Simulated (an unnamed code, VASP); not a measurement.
**One calculation of Bi2Se3, two programs**

The input INCAR:

```
SYSTEM = Bi2Se3
ALGO = Normal
EDIFF = 1E-6
EDIFFG = -0.01
ENCUT = 600
GGA = PE
IBRION = 2
ISIF = 3
ISMEAR = 0
LASPH = .TRUE.
LCHARG = .FALSE.
LREAL = .FALSE.
LWAVE = .FALSE.
NELM = 100
NSW = 100
PREC = Accurate
SIGMA = 0.1
```

Contents of KPOINTS:

```
k-points
0
G
  6 6 12
  0 0 0
```

The input POSCAR:

```
Bi2Se3
1.0
    7.4523308296      0.0000000000      0.0000000000
   -3.7261654148      6.4539078159      0.0000000000
    0.0000000000      0.0000000000      3.2456809599
Bi Se
2 3
Direct
    0.3333333333      0.6666666667      0.5000000000
    0.6666666667      0.3333333333      0.5000000000
    0.2472339631      0.0000000000      0.5000000000
    0.0000000000      0.2472339631      0.5000000000
    0.7527660369      0.7527660369      0.5000000000
```

Input for the unnamed code:

```yaml
crystal:
  lattice:
    - [7.4523308296, 0.0, 0.0]
    - [-3.7261654148, 6.4539078159, 0.0]
    - [0.0, 0.0, 3.2456809599]
  atoms:
    - { symbol: Bi, position: [0.3333333333, 0.6666666667, 0.5] }
    - { symbol: Bi, position: [0.6666666667, 0.3333333333, 0.5] }
    - { symbol: Se, position: [0.2472339631, 0.0, 0.5] }
    - { symbol: Se, position: [0.0, 0.2472339631, 0.5] }
    - { symbol: Se, position: [0.7527660369, 0.7527660369, 0.5] }
basis:
  ecutwfc: 420
kpoints:
  mp_grid: { grid: [6, 6, 12] }
hamiltonian:
  xc: pbe
scf:
  occupations: { method: gaussian, width: 0.1 }
output:
  forces: true
  stress: true
  eigenvalues: true
relax:
  adjacent_minimum: "off"
  f_tol: 0.01
  max_steps: 80
  cell: { stress_tol: 0.05 }
```

Alike in both runs: task relaxation of cell and atoms; functional PBE; k mesh 6 × 6 × 12; occupations gaussian, width 0.1 eV; no spin polarisation.

```csv
,VASP,unnamed code
version,VASP 6.6.1,unnamed code
potentials or method,"VASP PAW PBE potentials, release 64 (Bi_d, Se)","scalar-relativistic, plane waves, PAW"
plane-wave cutoff (eV),600,420
valence electrons in the cell,48,78
```

The unnamed code gave:

| Item | Value |
| --- | --- |
| gap on the k mesh at the Fermi level, each at its own relaxed structure (eV) | none |
| relaxed volume (Å³/atom) | 34.10 |
| relaxed length of the cell vector where the two differ most in proportion (Å) | 7.879 |

Question: Estimate VASP's values.

Answer: gap on the k mesh at the Fermi level, each at its own relaxed structure (eV): none; relaxed volume (Å³/atom): 33.84; relaxed length of the cell vector where the two differ most in proportion (Å): 7.850.

A gap of «none» marks a metal or a gap that the smearing closes. VASP's potentials hold 48 valence electrons a cell and the unnamed code's 78, so a difference there can come from the potentials and not from the codes.

Spin-orbit coupling is off throughout.

How long it took:

- unnamed code: 208 s of wall time on 1 thread of an Intel Xeon Platinum 8488C (Sapphire Rapids), started by `dft run input.yaml --threads 1 --pin off --max-ram 2560MiB --backend cpu --events-out ev --progress --plain --runs-dir out`.

Each run was timed once on a shared host, so it is rough. The unnamed code's time covers its whole relaxation, of 8 steps. The unnamed code was a development build. These times show the scale of the cost.
